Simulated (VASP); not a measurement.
# Si7O16 (a cell with a defect) in VASP: relaxation of the atoms with PBE+D3(BJ)

Aim: the relaxation of the atoms of Si7O16 (a cell with a defect) with PBE+D3(BJ).

Program: VASP 6.6.1. These are calculated values, not measurements. Logs are shortened: lines on timing, memory, paths and dates and some standing lists are left out, and cuts for length are marked.

**1. The cell of the first run**

The cell holds a defect, 23 atoms: a = 5.930 Å, b = 5.930 Å, c = 5.341 Å, α = 90.00°, β = 90.00°, γ = 90.00°.

**2. Relaxation of the atoms, PBE+D3(BJ)**

Input file INCAR:

```
SYSTEM = Si7O16
PREC = Accurate ; ENCUT = 520
EDIFF = 1E-6 ; ISMEAR = -1
SIGMA = 0.05 ; LREAL = Auto
LASPH = .True. ; NELM = 100
ALGO = Normal ; ISIF = 2
LWAVE = .False. ; LCHARG = .False.
GGA = PE ; IVDW = 12
IBRION = 2 ; NSW = 80
EDIFFG = -0.03
```

Input file KPOINTS:

```
Automatic mesh
0
Gamma
  2 2 2
  0 0 0
```

Input file POSCAR:

```
Si7O16
1.0
   -4.1929000000     -4.1929000000      0.0000000000
    4.1929000000     -4.1929000000      0.0000000000
    0.0000000000      0.0000000000      5.3408000000
Si O
7 16
Direct
    0.5000000000      0.5000000000      0.0000000000
    0.5000000000      0.5000000000      0.5000000000
    0.0000000000      0.5000000000      0.2500000000
    0.0000000000      0.0000000000      0.0000000000
    0.5000000000      0.0000000000      0.2500000000
    0.0000000000      0.0000000000      0.5000000000
    0.5000000000      0.0000000000      0.7500000000
    0.1947000000      0.5000000000      0.0000000000
    0.0000000000      0.1947000000      0.2500000000
    0.8053000000      0.5000000000      0.0000000000
    0.0000000000      0.8053000000      0.2500000000
    0.1947000000      0.5000000000      0.5000000000
    0.0000000000      0.1947000000      0.7500000000
    0.8053000000      0.5000000000      0.5000000000
    0.0000000000      0.8053000000      0.7500000000
    0.6947000000      0.0000000000      0.0000000000
    0.5000000000      0.6947000000      0.2500000000
    0.3053000000      0.0000000000      0.0000000000
    0.5000000000      0.3053000000      0.2500000000
    0.6947000000      0.0000000000      0.5000000000
    0.5000000000      0.6947000000      0.7500000000
    0.3053000000      0.0000000000      0.5000000000
    0.5000000000      0.3053000000      0.7500000000
```

Potentials or basis: VASP PAW PBE potentials, release 64 (Si, O).

Command:

```bash
cat potpaw_PBE.64/Si/POTCAR potpaw_PBE.64/O/POTCAR > POTCAR
mpirun -np 1 vasp_std > vasp.out
```

OUTCAR:

```text
SYSTEM = Si7O16
   PREC = Accurate
   ENCUT = 520
   EDIFF = 1E-6
   ISMEAR = -1
   LREAL = Auto
   LASPH = .True.
   NELM = 100
   ISIF = 2
   GGA = PE
   IVDW = 12
   IBRION = 2
   NSW = 80
   EDIFFG = -0.03
 IVDW          = 12

 ion  position               nearest neighbor table
   1  0.500  0.500  0.000-  17 1.77  19 1.77  21 1.77  23 1.77   8 1.81  10 1.81   2 2.67   2 2.67

   2  0.500  0.500  0.500-  17 1.77  19 1.77  21 1.77  23 1.77  12 1.81  14 1.81   1 2.67   1 2.67

   3  0.000  0.500  0.250-   8 1.77  10 1.77  12 1.77  14 1.77   9 1.81  11 1.81
   4  0.000  0.000  0.000-   9 1.77  11 1.77  13 1.77  15 1.77  16 1.81  18 1.81   6 2.67   6 2.67

   5  0.500  0.000  0.250-  16 1.77  18 1.77  20 1.77  22 1.77  17 1.81  19 1.81   7 2.67   7 2.67

   6  0.000  0.000  0.500-   9 1.77  11 1.77  13 1.77  15 1.77  20 1.81  22 1.81   4 2.67   4 2.67

   7  0.500  0.000  0.750-  16 1.77  18 1.77  20 1.77  22 1.77  21 1.81  23 1.81   5 2.67   5 2.67

   8  0.195  0.500  0.000-   3 1.77   1 1.81
   9  0.000  0.195  0.250-   4 1.77   6 1.77   3 1.81
  10  0.805  0.500  0.000-   3 1.77   1 1.81
  11  0.000  0.805  0.250-   4 1.77   6 1.77   3 1.81
  12  0.195  0.500  0.500-   3 1.77   2 1.81
  13  0.000  0.195  0.750-   4 1.77   6 1.77
  14  0.805  0.500  0.500-   3 1.77   2 1.81
  15  0.000  0.805  0.750-   4 1.77   6 1.77
  16  0.695  0.000  0.000-   5 1.77   7 1.77   4 1.81
  17  0.500  0.695  0.250-   1 1.77   2 1.77   5 1.81
  18  0.305  0.000  0.000-   5 1.77   7 1.77   4 1.81
  19  0.500  0.305  0.250-   1 1.77   2 1.77   5 1.81
  20  0.695  0.000  0.500-   5 1.77   7 1.77   6 1.81
  21  0.500  0.695  0.750-   1 1.77   2 1.77   7 1.81
  22  0.305  0.000  0.500-   5 1.77   7 1.77   6 1.81
  23  0.500  0.305  0.750-   1 1.77   2 1.77   7 1.81

  LATTYP: Found a simple tetragonal cell.
 ALAT       =     5.9296560457
 C/A-ratio  =     0.9006930518

  Lattice vectors:

 A1 = (  -4.1929000000,  -4.1929000000,   0.0000000000)
 A2 = (   4.1929000000,  -4.1929000000,   0.0000000000)
 A3 = (   0.0000000000,   0.0000000000,   5.3408000000)

Analysis of symmetry for initial positions (statically):
=====================================================================
 Subroutine PRICEL returns:
 Original cell was already a primitive cell.

 Routine SETGRP: Setting up the symmetry group for a
 simple tetragonal supercell.

 Subroutine GETGRP returns: Found  8 space group operations
 (whereof  4 operations were pure point group operations)
 out of a pool of 16 trial point group operations.

The static configuration has the point symmetry C_2v.
 The point group associated with its full space group is D_2h.

Analysis of symmetry for dynamics (positions and initial velocities):
=====================================================================
 Subroutine PRICEL returns:
 Original cell was already a primitive cell.

 Routine SETGRP: Setting up the symmetry group for a
 simple tetragonal supercell.

 Subroutine GETGRP returns: Found  8 space group operations
 (whereof  4 operations were pure point group operations)
 out of a pool of 16 trial point group operations.

The dynamic configuration has the point symmetry C_2v.
 The point group associated with its full space group is D_2h.

 Subroutine INISYM returns: Found  8 space group operations
 (whereof  4 operations are pure point group operations),
 and found     1 'primitive' translations

----------------------------------------------------------------------------------------

                                     Primitive cell

  volume of cell :     187.7869

  direct lattice vectors                    reciprocal lattice vectors
    -4.192900000 -4.192900000  0.000000000    -0.119249207 -0.119249207  0.000000000
     4.192900000 -4.192900000  0.000000000     0.119249207 -0.119249207  0.000000000
     0.000000000  0.000000000  5.340800000     0.000000000  0.000000000  0.187237867

  length of vectors
     5.929656046  5.929656046  5.340800000     0.168643846  0.168643846  0.187237867

  position of ions in fractional coordinates (direct lattice)
     0.500000000  0.500000000  0.000000000
     0.500000000  0.500000000  0.500000000
     0.000000000  0.500000000  0.250000000
     0.000000000  0.000000000  0.000000000
     0.500000000  0.000000000  0.250000000
     0.000000000  0.000000000  0.500000000
[... 15 lines left out ...]
     0.305300000  0.000000000  0.500000000
     0.500000000  0.305300000  0.750000000

  ion indices of the primitive-cell ions
   primitive index   ion index
                 1           1
                 2           2
                 3           3
                 4           4
                 5           5
                 6           6
[... 15 lines left out ...]
                22          22
                23          23

----------------------------------------------------------------------------------------

 KPOINTS: Automatic mesh

Automatic generation of k-mesh.
 Grid dimensions read from file:
 generate k-points for:    2    2    2

 Generating k-lattice:

  Cartesian coordinates                     Fractional coordinates (reciprocal lattice)
    -0.059624603 -0.059624603  0.000000000     0.500000000  0.000000000  0.000000000
     0.059624603 -0.059624603  0.000000000     0.000000000  0.500000000  0.000000000
     0.000000000  0.000000000  0.093618933     0.000000000  0.000000000  0.500000000

  Length of vectors
     0.084321923  0.084321923  0.093618933

  Shift w.r.t. Gamma in fractional coordinates (k-lattice)
     0.000000000  0.000000000  0.000000000

 Subroutine IBZKPT returns following result:
 ===========================================

 Found      8 irreducible k-points:

 Following reciprocal coordinates:
            Coordinates               Weight
  0.000000  0.000000  0.000000      1.000000
  0.500000  0.000000  0.000000      1.000000
  0.000000  0.500000  0.000000      1.000000
  0.500000  0.500000  0.000000      1.000000
  0.000000  0.000000  0.500000      1.000000
  0.500000  0.000000  0.500000      1.000000
  0.000000  0.500000  0.500000      1.000000
  0.500000  0.500000  0.500000      1.000000
   k-points           NKPTS =      8   k-points in BZ     NKDIM =      8   number of bands    NBANDS=     74
   number of dos      NEDOS =    301   number of ions     NIONS =     23
   total plane-waves  NPLWV =  92160
   dimension x,y,z NGX =    48 NGY =   48 NGZ =   40
   dimension x,y,z NGXF=    96 NGYF=   96 NGZF=   80
   ions per type =               7  16
   NGX,Y,Z   is equivalent  to a cutoff of  13.46, 13.46, 12.45 a.u.
   NGXF,Y,Z  is equivalent  to a cutoff of  26.91, 26.91, 24.90 a.u.
 SYSTEM =  Si7O16
   PREC   = accura    normal or accurate (medium, high low for compatibility)
   ISTART =      0    job   : 0-new  1-cont  2-samecut
   ICHARG =      2    charge: 1-file 2-atom 10-const
   ISPIN  =      1    spin polarized calculation?
   LNONCOLLINEAR =      F non collinear calculations
   LSORBIT =      F    spin-orbit coupling
   LASPH  =      T    aspherical Exc in radial PAW
   ENCUT  =  520.0 eV  38.22 Ry    6.18 a.u.  11.03 11.03  9.93*2*pi/ulx,y,z
   NELM   =    100;   NELMIN=  2; NELMDL= -5     # of ELM steps
   EDIFF  = 0.1E-05   stopping-criterion for ELM
   LREAL  =      T    real-space projection
   EDIFFG = -.3E-01   stopping-criterion for IOM
   NSW    =     80    number of steps for IOM
   IBRION =      2    ionic relax: 0-MD 1-quasi-New 2-CG
   NFREE  =      1    steps in history (QN), initial steepest desc. (CG)
   ISIF   =      2    stress and relaxation
   ISYM   =      2    0-nonsym 1-usesym 2-fastsym
   POTIM  = 0.5000    time-step for ionic-motion
   TEBEG  =    0.0;   TEEND  =   0.0 temperature during run
   PSTRESS=    0.0 pullay stress
   NELECT =     124.0000    total number of electrons
   NUPDOWN=      -1.0000    fix difference up-down
   EMIN   =  10.00;   EMAX   =-10.00  energy-range for DOS
   EFERMI =   0.00;   METHOD = LEGACY
   ISMEAR =    -1;   SIGMA  =   0.05  broadening in eV -4-tet -1-fermi 0-gaus
   EFERMI_NEDOS =   21; number of points for ismear=-14 and -15
   IALGO  =     38    algorithm
   IMIX   =      4    mixing-type and parameters
     AMIX     =   0.40;   BMIX     =  1.00
     AMIX_MAG =   1.60;   BMIX_MAG =  1.00
  volume/ion in A,a.u.               =       8.16        55.10
  Fermi-wavevector in a.u.,A,eV,Ry     =   1.425587  2.693968 27.651083  2.032297
  Thomas-Fermi vector in A             =   2.545955
   LORBIT       =      0    0 simple, 1 ext, 2 COOP (PROOUT), +10 PAW based schemes
   GGA     = PE    functional components
   LHFCALC =     F    Hartree Fock is set to
   AEXX    =    0.0000 exact exchange contribution
   IVDW    =    12    specifies the selected vdW correction
   LEPSILON=     F    determine dielectric tensor
   LRPA    =     F    only Hartree local field effects (RPA)
 conjugate gradient relaxation of ions
 non-spin polarized calculation
  energy-cutoff  :      520.00
  volume of cell :      187.79
 maximum number of plane-waves:      5080
 NGX is ok and might be reduce to    48

--------------------------------------- Ionic step        1  -------------------------------------------

 number of electron     123.9999916 magnetization

 Free energy of the ion-electron system (eV)
  ---------------------------------------------------
  ext. energy  EPLUGINS =         0.00000000
  ---------------------------------------------------
  free energy    TOTEN  =      -165.18472945 eV

  energy without entropy =     -165.04705935  energy(sigma->0) =     -165.11589440

------------------------ aborting loop because EDIFF is reached ----------------------------------------

 Edisp (eV)   -4.87420

 E8    (eV) :    -1.6459

  FORCE on cell =-STRESS in cart. coord.  units (eV):
  Direction    XX          YY          ZZ          XY          YZ          ZX
  --------------------------------------------------------------------------------------
  -------------------------------------------------------------------------------------
  Total       1.88858     1.88858     2.86196    -1.33898     0.00000     0.00000
  in kB      16.11314    16.11314    24.41791   -11.42406     0.00000     0.00000
  external pressure =       18.88 kB  Pullay stress =        0.00 kB
[... 160 lines left out ...]
  FREE ENERGIE OF THE ION-ELECTRON SYSTEM (eV)
  ---------------------------------------------------
  free  energy   TOTEN  =      -170.4577711059 eV

  energy  without entropy=     -170.3176753399  energy(sigma->0) =     -170.38772322

[... ionic steps 4 to 7 ...]

--------------------------------------- Ionic step        8  -------------------------------------------

 number of electron     123.9999944 magnetization

------------------------ aborting loop because EDIFF is reached ----------------------------------------

 Edisp (eV)   -4.87283

 E8    (eV) :    -1.6454
[... 111 lines left out ...]
  energy  without entropy=     -170.4451622898  energy(sigma->0) =     -170.51276472

--------------------------------------- Ionic step       10  -------------------------------------------

 number of electron     123.9999941 magnetization

 Free energy of the ion-electron system (eV)
  ---------------------------------------------------
  ext. energy  EPLUGINS =         0.00000000
  ---------------------------------------------------
  free energy    TOTEN  =      -165.70783754 eV

  energy without entropy =     -165.57193351  energy(sigma->0) =     -165.63988552

 E-fermi :   6.2379     XC(G=0): -11.9081

 val. band max:        6.2354922344   @ k =   0.0000   0.5000   0.5000
 cond. band min:       6.2384147623   @ k =   0.0000   0.0000   0.0000
 fundamental gap:      0.0029225279
 Fermi energy:         6.2378702228

 k-point     1 :       0.0000    0.0000    0.0000
  band No.  band energies     occupation
      1     -15.6429      2.00000
      2     -14.0650      2.00000
      3     -13.4630      2.00000
      4     -13.1742      2.00000
      5     -13.0175      2.00000
      6     -12.6641      2.00000
[... 659 lines left out ...]
  FREE ENERGIE OF THE ION-ELECTRON SYSTEM (eV)
  ---------------------------------------------------
  free  energy   TOTEN  =      -170.5806747063 eV

  energy  without entropy=     -170.4447706746  energy(sigma->0) =     -170.51272269

 reached required accuracy - stopping structural energy minimisation
```

It took 18 min on 1 thread of Intel Xeon (Emerald Rapids), shared host; peak memory 0.36 GiB.

What came out:

```yaml
Free_energy: -170.5807 eV
Energy_gained_by_relaxing: 22.7 meV/atom
Ionic_steps: 10
Pressure_after_relaxing: 5.7 GPa
Largest_force_after_relaxing: 0.025 eV/Å
Band_gap_on_the_k_mesh: zero (bands 62 and 63 overlap by 0.26 eV)
Dispersion_energy_per_atom: -0.212 eV
```

Forces on the atoms (eV/Å):
```
Si   0.000  0.000  0.001
Si   0.000  0.000 -0.001
Si   0.000  0.000  0.000
Si   0.000  0.000 -0.001
Si   0.000  0.000  0.000
Si   0.000  0.000  0.001
Si   0.000  0.000  0.000
O   -0.004 -0.004 -0.003
O    0.001 -0.001  0.000
O    0.004  0.004 -0.003
O   -0.001  0.001  0.000
O   -0.004 -0.004  0.003
O    0.007 -0.007  0.000
O    0.004  0.004  0.003
O   -0.007  0.007  0.000
O   -0.001 -0.001  0.008
O    0.018 -0.018  0.000
O    0.001  0.001  0.008
O   -0.018  0.018  0.000
O   -0.001 -0.001 -0.008
O    0.005 -0.005  0.000
O    0.001  0.001 -0.008
O   -0.005  0.005  0.000
```

The path:
```tsv
step	energy change (eV)	largest force (eV/Å)	pressure (GPa)
1	0.0000	1.6866	1.89
2	-0.3868	1.2931	5.33
3	-0.3988	0.9948	4.70
4	-0.4910	0.6862	5.88
5	-0.5058	0.3243	5.48
6	-0.5171	0.2197	5.72
7	-0.5198	0.1213	5.64
8	-0.5214	0.0404	5.70
9	-0.5214	0.0386	5.70
10	-0.5217	0.0251	5.67
```

Final structure:
```
CELL_PARAMETERS angstrom
-4.19290 -4.19290 0.00000
4.19290 -4.19290 0.00000
0.00000 0.00000 5.34080
ATOMIC_POSITIONS crystal
Si 0.50000 0.50000 0.99772
Si 0.50000 0.50000 0.50228
Si 0.00000 0.50000 0.25000
Si 0.00000 0.00000 0.00066
Si 0.50000 0.00000 0.25000
Si 0.00000 0.00000 0.49934
Si 0.50000 0.00000 0.75000
O 0.20662 0.50000 0.01774
O 0.00000 0.19337 0.25000
O 0.79338 0.50000 0.01774
O 0.00000 0.80663 0.25000
O 0.20662 0.50000 0.48226
O 0.00000 0.18408 0.75000
O 0.79338 0.50000 0.48226
O 0.00000 0.81592 0.75000
O 0.69323 0.00000 0.00159
O 0.50000 0.69863 0.25000
O 0.30677 0.00000 0.00159
O 0.50000 0.30137 0.25000
O 0.69323 0.00000 0.49841
O 0.50000 0.69580 0.75000
O 0.30677 0.00000 0.49841
O 0.50000 0.30420 0.75000
```

Caveat: the k points lie up to 0.59 Å⁻¹ apart.
